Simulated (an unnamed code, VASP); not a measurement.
# BaPtPbSe3: VASP beside the unnamed code

```
Ba Pt Pb Se
1.0
    -3.13383    3.13383    4.98918
     3.13383   -3.13383    4.98918
     3.13383    3.13383   -4.98918
Ba Pt Pb Se
1 1 1 3
Direct
  0.00000 0.00000 0.00000
  0.75000 0.25000 0.50000
  0.50000 0.50000 0.00000
  0.98798 0.48798 0.50000
  0.51202 0.01202 0.50000
  0.25000 0.75000 0.50000
```

Alike in both runs: functional PBE; k mesh 3 × 3 × 3; occupations gaussian, width 0.15 eV; no spin polarisation.

The unnamed code relaxed the structure, and its values are those at the end. VASP's run is a single point on that final structure, the one shown.

|  | VASP | unnamed code |
| --- | --- | --- |
| version | VASP 6.6.1 | unnamed code |
| potentials or method | VASP PAW PBE potentials, release 64 (Ba_sv, Pt, Pb_d, Se) | scalar-relativistic, plane waves, PAW |
| plane-wave cutoff (eV) | 500 | 420 |
| valence electrons in the cell | 52 | 90 |

```csv
,VASP,unnamed code,unnamed code less VASP
gap on the k mesh at the Fermi level (eV),0.18,0.21,+0.026
least direct gap on the mesh (eV),0.18,0.21,+0.026
pressure (GPa),0.3,0.0,-0.28
```

VASP's potentials hold 52 valence electrons a cell and the unnamed code's 90, so a difference there can come from the potentials and not from the codes.

The k mesh is coarse, so the values compare programs but aren't converged. Neither program's run includes spin-orbit coupling.

Cost of the runs:

- unnamed code: 56 s of wall time on 1 thread of an AMD EPYC 7R43 (Zen 3), started by `dft run input.yaml --threads 1 --pin off --max-ram 2560MiB --backend cpu --events-out ev --progress --plain --runs-dir out`.

Each run was timed once on a shared host, so it is rough. The unnamed code's time covers its whole relaxation, of 6 steps. The unnamed code was a development build.
